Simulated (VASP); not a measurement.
# Hf2Si (P1) in VASP: notebook

Hf2Si is run at these levels: r2SCAN; tasks: single point.

Program: VASP 6.6.1. These are calculated values, not measurements. Logs are shortened: lines on timing, memory, paths and dates and some standing lists are left out, and cuts for length are marked.

## (1) The cell of the first run

The typed cell holds 6 atoms: a = 5.286 Å, b = 5.348 Å, c = 5.298 Å, α = 104.76°, β = 103.62°, γ = 121.11°.

## (2) Single point, r2SCAN

POSCAR reads:

```
Hf2Si
1.0
   -3.2558375624      3.2671089426      2.5817996185
    3.2696721442     -3.3036578502      2.6456923626
    3.2288684760      3.2766887639     -2.6281483337
Hf Si
4 2
Direct
    0.8375838124      0.6477639333      0.5011960718
    0.3444512279      0.8354640466      0.1810520348
    0.1611596586      0.3447014338      0.4963448871
    0.6450144328      0.1585558437      0.8048570565
    0.7609973863      0.7628270325      0.0135526970
    0.2570214359      0.2521287571     -0.0085572422
```

INCAR.step1 reads:

```
ALGO = Normal ; EDIFF = 1E-4
ENCUT = 520 ; GGA = PE
ISMEAR = 0 ; LASPH = True
LCHARG = False ; LREAL = False
LWAVE = True ; NBANDS = 33
NELM = 100 ; PREC = Accurate
SIGMA = 0.1
```

INCAR.step2 reads:

```
ALGO = Normal ; EDIFF = 1E-7
ENCUT = 520 ; ISIF = 2
ISMEAR = 0 ; ISTART = 1
LASPH = True ; LCHARG = False
LMIXTAU = True ; LREAL = False
LWAVE = False ; METAGGA = R2SCAN
NBANDS = 33 ; NELM = 100
PREC = Accurate ; SIGMA = 0.1
```

KPOINTS reads:

```
k-points
0
Gamma
  1 1 1
```

Potentials or basis: VASP PAW PBE potentials, release 64 (Hf_pv, Si).

Launch:

```console
$ cat potpaw_PBE.64/Hf_pv/POTCAR potpaw_PBE.64/Si/POTCAR > POTCAR
$ cp INCAR.step1 INCAR
$ mpirun -np 1 vasp_gam > vasp.out
$ cp INCAR.step2 INCAR
$ mpirun -np 1 vasp_gam > vasp.out
```

OUTCAR:

```text
EDIFF = 1E-7
   ENCUT = 520
   ISIF = 2
   ISMEAR = 0
   ISTART = 1
   LASPH = True
   LREAL = False
   METAGGA = R2SCAN
   NELM = 100
   PREC = Accurate

 ion  position               nearest neighbor table
   1  0.838  0.648  0.501-   6 2.77   6 2.78   5 2.79   5 2.80   3 2.90   3 3.06   3 3.21   4 3.26
                             4 3.28   2 3.32   2 3.36   2 3.46   4 3.47   2 3.49   4 3.53
   2  0.344  0.835  0.181-   5 2.72   6 2.77   5 2.78   6 2.86   4 2.87   4 3.13   4 3.15   3 3.31
                             3 3.31   1 3.32   1 3.36   3 3.44   1 3.46   1 3.49   3 3.51
   3  0.161  0.345  0.496-   5 2.70   6 2.77   6 2.81   5 2.83   1 2.90   1 3.06   1 3.21   2 3.31
                             2 3.31   4 3.33   4 3.35   4 3.42   2 3.44   2 3.51   4 3.53
   4  0.645  0.159  0.805-   6 2.68   5 2.80   2 2.87   6 2.87   5 2.88   2 3.13   2 3.15   1 3.26
                             1 3.28   3 3.33   3 3.35   3 3.42   1 3.47   3 3.53   1 3.53
   5  0.761  0.763  0.014-   6 2.60   6 2.64   3 2.70   2 2.72   2 2.78   1 2.79   1 2.80   4 2.80
                             3 2.83   4 2.88
   6  0.257  0.252  0.991-   5 2.60   5 2.64   4 2.68   2 2.77   1 2.77   3 2.77   1 2.78   3 2.81
                             2 2.86   4 2.87

  LATTYP: Found a triclinic cell.
 ALAT       =     6.4986202626
 B/A-ratio  =     1.4250319686
 C/A-ratio  =     0.8109021929
 COS(alpha) =     0.0007410821
 COS(beta)  =     0.6141158446
 COS(gamma) =     0.7075967541

  Lattice vectors:

 A1 = (  -6.4985406202,   0.0269690863,  -0.0175440289)
 A2 = (  -6.5255097066,   6.5707667928,  -0.0638927441)
 A3 = (  -3.2427030578,  -3.2401398563,  -2.5993436474)

Analysis of symmetry for initial positions (statically):
=====================================================================
 Subroutine PRICEL returns:
 Original cell was already a primitive cell.

 Routine SETGRP: Setting up the symmetry group for a
 triclinic supercell.

 Subroutine GETGRP returns: Found  1 space group operations
 (whereof  1 operations were pure point group operations)
 out of a pool of  2 trial point group operations.

The static configuration has the point symmetry C_1 .

Analysis of symmetry for dynamics (positions and initial velocities):
=====================================================================
 Subroutine PRICEL returns:
 Original cell was already a primitive cell.

 Routine SETGRP: Setting up the symmetry group for a
 triclinic supercell.

 Subroutine GETGRP returns: Found  1 space group operations
 (whereof  1 operations were pure point group operations)
 out of a pool of  2 trial point group operations.

The dynamic configuration has the point symmetry C_1 .

 Subroutine INISYM returns: Found  1 space group operations
 (whereof  1 operations are pure point group operations),
 and found     1 'primitive' translations

----------------------------------------------------------------------------------------

                                     Primitive cell

  volume of cell :     111.1417

  direct lattice vectors                    reciprocal lattice vectors
    -3.255837562  3.267108943  2.581799618     0.000120499  0.154179512  0.192373978
     3.269672144 -3.303657850  2.645692363     0.153373556  0.001984247  0.190904293
     3.228868476  3.276688764 -2.628148334     0.154515764  0.153457972  0.000664001

  length of vectors
     5.285846039  5.348326766  5.298060452     0.246534143  0.244891474  0.217772614

  position of ions in fractional coordinates (direct lattice)
     0.837583812  0.647763933  0.501196072
     0.344451228  0.835464047  0.181052035
     0.161159659  0.344701434  0.496344887
     0.645014433  0.158555844  0.804857056
     0.760997386  0.762827032  0.013552697
     0.257021436  0.252128757  0.991442758

  ion indices of the primitive-cell ions
   primitive index   ion index
                 1           1
                 2           2
                 3           3
                 4           4
                 5           5
                 6           6

----------------------------------------------------------------------------------------

 KPOINTS: k-points

Automatic generation of k-mesh.
 Grid dimensions read from file:
 generate k-points for:    1    1    1

 Generating k-lattice:

  Cartesian coordinates                     Fractional coordinates (reciprocal lattice)
     0.000120499  0.154179512  0.192373978     1.000000000  0.000000000 -0.000000000
     0.153373556  0.001984247  0.190904293     0.000000000  1.000000000  0.000000000
     0.154515764  0.153457972  0.000664001    -0.000000000  0.000000000  1.000000000

  Length of vectors
     0.246534143  0.244891474  0.217772614

  Shift w.r.t. Gamma in fractional coordinates (k-lattice)
     0.000000000  0.000000000  0.000000000

 Subroutine IBZKPT returns following result:
 ===========================================

 Found      1 irreducible k-points:

 Following reciprocal coordinates:
            Coordinates               Weight
  0.000000  0.000000  0.000000      1.000000
   k-points           NKPTS =      1   k-points in BZ     NKDIM =      1   number of bands    NBANDS=     33
   number of dos      NEDOS =    301   number of ions     NIONS =      6
   total plane-waves  NPLWV =  64000
   dimension x,y,z NGX =    40 NGY =   40 NGZ =   40
   dimension x,y,z NGXF=    80 NGYF=   80 NGZF=   80
   ions per type =               4   2
   NGX,Y,Z   is equivalent  to a cutoff of  12.58, 12.43, 12.55 a.u.
   NGXF,Y,Z  is equivalent  to a cutoff of  25.16, 24.87, 25.10 a.u.
 SYSTEM =  unknown system
   PREC   = accura    normal or accurate (medium, high low for compatibility)
   ISTART =      1    job   : 0-new  1-cont  2-samecut
   ICHARG =      0    charge: 1-file 2-atom 10-const
   ISPIN  =      1    spin polarized calculation?
   LNONCOLLINEAR =      F non collinear calculations
   LSORBIT =      F    spin-orbit coupling
   LASPH  =      T    aspherical Exc in radial PAW
   ENCUT  =  520.0 eV  38.22 Ry    6.18 a.u.   9.83  9.94  9.85*2*pi/ulx,y,z
   NELM   =    100;   NELMIN=  2; NELMDL=  0     # of ELM steps
   EDIFF  = 0.1E-06   stopping-criterion for ELM
   LREAL  =      F    real-space projection
   EDIFFG = 0.1E-05   stopping-criterion for IOM
   NSW    =      0    number of steps for IOM
   IBRION =     -1    ionic relax: 0-MD 1-quasi-New 2-CG
   NFREE  =      0    steps in history (QN), initial steepest desc. (CG)
   ISIF   =      2    stress and relaxation
   ISYM   =      2    0-nonsym 1-usesym 2-fastsym
   POTIM  = 0.5000    time-step for ionic-motion
   TEBEG  =    0.0;   TEEND  =   0.0 temperature during run
   PSTRESS=    0.0 pullay stress
   NELECT =      48.0000    total number of electrons
   NUPDOWN=      -1.0000    fix difference up-down
   EMIN   =  10.00;   EMAX   =-10.00  energy-range for DOS
   EFERMI =   0.00;   METHOD = LEGACY
   ISMEAR =     0;   SIGMA  =   0.10  broadening in eV -4-tet -1-fermi 0-gaus
   EFERMI_NEDOS =   21; number of points for ismear=-14 and -15
   IALGO  =     38    algorithm
   IMIX   =      4    mixing-type and parameters
     AMIX     =   0.40;   BMIX     =  1.00
     AMIX_MAG =   1.60;   BMIX_MAG =  1.00
  volume/ion in A,a.u.               =      18.52       125.00
  Fermi-wavevector in a.u.,A,eV,Ry     =   1.237455  2.338452 20.834544  1.531296
  Thomas-Fermi vector in A             =   2.372022
   LORBIT       =      0    0 simple, 1 ext, 2 COOP (PROOUT), +10 PAW based schemes
   METAGGA = R2SCAN    functional components
   LHFCALC =     F    Hartree Fock is set to
   AEXX    =    0.0000 exact exchange contribution
   IVDW    =     0    specifies the selected vdW correction
   LEPSILON=     F    determine dielectric tensor
   LRPA    =     F    only Hartree local field effects (RPA)
 non-spin polarized calculation
 Gauss-broadening in eV      SIGMA  =   0.10
  energy-cutoff  :      520.00
  volume of cell :      111.14
 maximum number of plane-waves:      1480
 NGX is ok and might be reduce to    40
   NGX = 19   NGY = 19   NGZ = 19

 number of electron      48.0000001 magnetization

 Free energy of the ion-electron system (eV)
  ---------------------------------------------------
  ext. energy  EPLUGINS =         0.00000000
  ---------------------------------------------------
  free energy    TOTEN  =      -204.39149333 eV

  energy without entropy =     -204.39149333  energy(sigma->0) =     -204.39149333

 E-fermi :   5.6395     XC(G=0): -12.3773

 val. band max:        5.0903543021   @ k =   0.0000   0.0000   0.0000
 cond. band min:       7.8170415634   @ k =   0.0000   0.0000   0.0000
 fundamental gap:      2.7266872612
 Fermi energy:         5.6394564187

 k-point     1 :       0.0000    0.0000    0.0000
  band No.  band energies     occupation
      1     -25.8293      2.00000
      2     -25.7706      2.00000
      3     -25.6105      2.00000
      4     -25.5763      2.00000
      5     -25.4806      2.00000
      6     -25.4715      2.00000
      7     -25.4419      2.00000
      8     -25.4206      2.00000
      9     -25.3542      2.00000
     10     -25.1719      2.00000
     11     -25.1595      2.00000
     12     -25.0401      2.00000
     13      -5.0151      2.00000
     14      -0.2195      2.00000
     15       1.8933      2.00000
     16       2.1494      2.00000
     17       2.6583      2.00000
     18       2.7721      2.00000
     19       4.4045      2.00000
     20       4.4555      2.00000
     21       4.4970      2.00000
     22       4.5330      2.00000
     23       4.6163      2.00000
     24       5.0904      2.00000
     25       7.8170      0.00000
     26       8.0385      0.00000
     27       8.2992      0.00000
     28       8.6242      0.00000
     29       8.7587      0.00000
     30       8.9071      0.00000
     31       9.0292      0.00000
     32       9.7810      0.00000
     33      10.7809      0.00000

------------------------ aborting loop because EDIFF is reached ----------------------------------------

  FORCE on cell =-STRESS in cart. coord.  units (eV):
  Direction    XX          YY          ZZ          XY          YZ          ZX
  --------------------------------------------------------------------------------------
  -------------------------------------------------------------------------------------
  Total        0.5892602     -2.3864595     -0.5558206      0.5918067      2.4860160     -1.3708672
  in kB        8.4945539    -34.4023046     -8.0125007      8.5312628     35.8374746    -19.7619079
  external PRESSURE =     -11.3067505 kB  Pullay stress =       0.0000000 kB

 VOLUME and BASIS-vectors are now :
 -----------------------------------------------------------------------------
  energy-cutoff  :      520.00
  volume of cell :      111.14
      direct lattice vectors                 reciprocal lattice vectors
    -3.255837562  3.267108943  2.581799618     0.000120499  0.154179512  0.192373978
     3.269672144 -3.303657850  2.645692363     0.153373556  0.001984247  0.190904293
     3.228868476  3.276688764 -2.628148334     0.154515764  0.153457972  0.000664001

 POSITION                                       TOTAL-FORCE (eV/Angst)
 -----------------------------------------------------------------------------------
      1.00924      2.23875      2.55904        -1.282719      0.940000      0.640487
      2.19481     -1.04148      2.62385         1.621290      0.781144      0.043605
      2.20498      1.01412      0.02359         1.602144     -1.141284     -0.160051
      1.01714      4.22078     -0.03050        -1.627885      0.027226      0.213902
      0.06027      0.01055      3.94733        -0.883330     -0.544945     -0.088256
      3.18880      3.25542     -1.27503         0.570500     -0.062142     -0.649687
 -----------------------------------------------------------------------------------
    total drift:                                0.000045      0.000207     -0.000047

  FREE ENERGIE OF THE ION-ELECTRON SYSTEM (eV)
  ---------------------------------------------------
  free  energy   TOTEN  =      -204.3914933323 eV

  energy  without entropy=     -204.3914933323  energy(sigma->0) =     -204.39149333
```

Wall time 28 s (1 thread of AMD EPYC 9R45 (Zen 5), shared host); peak memory 0.21 GiB.

Results:

```yaml
Free_energy: -204.3915 eV
Pressure: -1.1 GPa
Largest_force: 1.974 eV/Å
```

Forces in eV/Å, atoms in the order of the input:
```
Hf  -1.283  0.940  0.640
Hf   1.621  0.781  0.044
Hf   1.602 -1.141 -0.160
Hf  -1.628  0.027  0.214
Si  -0.883 -0.545 -0.088
Si   0.571 -0.062 -0.650
```

Caveat: the k points lie up to 1.53 Å⁻¹ apart, too coarse for converged energies, forces and pressures; the PAW data sets were made with another functional, which shifts forces and pressure a little; spin-orbit coupling is left out, which moves the levels of the heavy elements.

## (3) Single point, r2SCAN

POSCAR is that of step 2.

INCAR.step1 reads:

```
SYSTEM = Hf2Si
PREC = Accurate ; ENCUT = 520
ISMEAR = 0 ; SIGMA = 0.1
LREAL = .False. ; LASPH = .True.
NELM = 100 ; NBANDS = 33
GGA = PE ; ALGO = Normal
EDIFF = 1E-4 ; LWAVE = .True.
LCHARG = .False.
```

INCAR.step2 reads:

```
SYSTEM = Hf2Si
PREC = Accurate ; ENCUT = 520
EDIFF = 1E-6 ; ISMEAR = 0
SIGMA = 0.1 ; LREAL = .False.
LASPH = .True. ; NELM = 100
ALGO = Normal ; ISIF = 2
LWAVE = .False. ; LCHARG = .False.
METAGGA = R2SCAN ; LMIXTAU = .True.
NBANDS = 33 ; ISTART = 1
```

KPOINTS reads:

```
Automatic mesh
0
Gamma
  2 2 2
  0 0 0
```

Potentials or basis: VASP PAW PBE potentials, release 64 (Hf_pv, Si).

Launch:

```console
$ cat potpaw_PBE.64/Hf_pv/POTCAR potpaw_PBE.64/Si/POTCAR > POTCAR
$ cp INCAR.step1 INCAR
$ mpirun -np 1 vasp_std > vasp.out
$ cp INCAR.step2 INCAR
$ mpirun -np 1 vasp_std > vasp.out
```

Run time: 87 s. Hardware: 1 thread of AMD EPYC 9R45 (Zen 5), shared host; peak memory 0.23 GiB.

The run converged. Its results:

| Property | Result |
| --- | --- |
| Free energy | -202.4436 eV |
| Pressure | -0.3 GPa |
| Largest force | 1.092 eV/Å |
| Band gap on the k mesh | zero (bands 24 and 25 overlap by 0.32 eV) |

Forces in eV/Å, atoms in the order of the input:
```
Hf   0.276 -0.182  0.164
Hf   0.247 -0.612  0.069
Hf  -0.028  0.236  0.153
Hf  -0.362  1.007  0.217
Si  -0.570 -0.353  0.019
Si   0.436 -0.095 -0.623
```

Stress tensor (GPa, compression positive):
```
-0.02  0.43 -1.04
 0.43 -3.93  1.91
-1.04  1.91  3.01
```

Levels at points of the mesh, in eV from the Fermi level:
| k point | band 21 | band 22 | band 23 | band 24 | band 25 | band 26 | band 27 | band 28 |
| --- | --- | --- | --- | --- | --- | --- | --- | --- |
| (0.00, 0.00, 0.00) | -1.52 | -1.40 | -1.31 | -1.00 | 1.89 | 2.17 | 2.33 | 2.64 |
| (0.50, 0.00, 0.00) | -1.03 | -0.90 | -0.72 | -0.66 | 0.04 | 0.16 | 2.06 | 2.20 |
| (0.00, 0.50, 0.00) | -0.91 | -0.86 | -0.62 | -0.59 | 0.05 | 0.17 | 1.90 | 2.10 |
| (0.50, 0.50, 0.00) | -1.59 | -1.31 | -0.96 | -0.53 | 1.14 | 1.61 | 1.72 | 2.17 |
| (0.00, 0.00, 0.50) | -1.66 | -1.32 | -0.95 | -0.53 | 1.26 | 1.45 | 1.70 | 2.26 |
| (0.50, 0.00, 0.50) | -0.95 | -0.91 | -0.65 | -0.53 | -0.11 | 0.08 | 2.16 | 2.18 |
| (0.00, 0.50, 0.50) | -0.92 | -0.82 | -0.74 | -0.61 | 0.19 | 0.31 | 1.80 | 1.91 |
| (0.50, 0.50, 0.50) | -0.95 | -0.59 | 0.03 | 0.21 | 0.31 | 0.50 | 1.41 | 1.47 |

Caveat: the k points lie up to 0.76 Å⁻¹ apart; the PAW data sets were made with another functional, which shifts forces and pressure a little; spin-orbit coupling is left out, which moves the levels of the heavy elements.

The gap in the log of VASP goes by the Fermi energy; the results here count the filled bands.